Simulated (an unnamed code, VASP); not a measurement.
## Two plane-wave programs on TaN

```
CELL_PARAMETERS angstrom
5.20087 0.00000 0.00000
-2.60043 4.50408 0.00000
0.00000 0.00000 2.90955
ATOMIC_POSITIONS crystal
Ta 0.00000 0.00000 0.00000
Ta 0.33333 0.66667 0.50000
Ta 0.66667 0.33333 0.50000
N 0.39235 0.00000 0.00000
N 0.60765 0.60765 0.00000
N 0.00000 0.39235 0.00000
```

Alike in both runs: functional r2SCAN; k mesh 12 × 12 × 16; occupations fermi-dirac, width 0.15 eV; no spin polarisation.

The unnamed code relaxed the structure, and its values are those at the end. VASP's run is a single point on that final structure, the one shown.

|  | VASP | unnamed code |
| --- | --- | --- |
| version | VASP 6.6.1 | unnamed code |
| potentials or method | VASP PAW PBE potentials, release 64 (Ta_pv, N) | scalar-relativistic, plane waves, PAW |
| plane-wave cutoff (eV) | 520 | 600 |
| valence electrons in the cell | 48 | 54 |

|  | VASP | unnamed code | unnamed code less VASP |
| --- | --- | --- | --- |
| gap on the k mesh at the Fermi level (eV) | none | none | - |
| pressure (GPa) | 1.6 | 0.0 | -1.58 |

VASP's potentials were made for PBE, not for r2SCAN. A gap of «none» marks a metal or a gap that the smearing closes. VASP's potentials hold 48 valence electrons a cell and the unnamed code's 54, so a difference there can come from the potentials and not from the codes.

Spin-orbit coupling is off throughout.

Cost of the runs:

- unnamed code: 85 s of wall time on 4 threads of an Arm Neoverse V2, started by `dft run input.yaml --threads 4 --pin off --max-ram 10240MiB --backend cpu --events-out ev --progress --plain --runs-dir out`.

Each time is that of a single run on a host shared with other jobs, which can slow it. The unnamed code's time covers its whole relaxation, of 4 steps. The unnamed code was a development build.
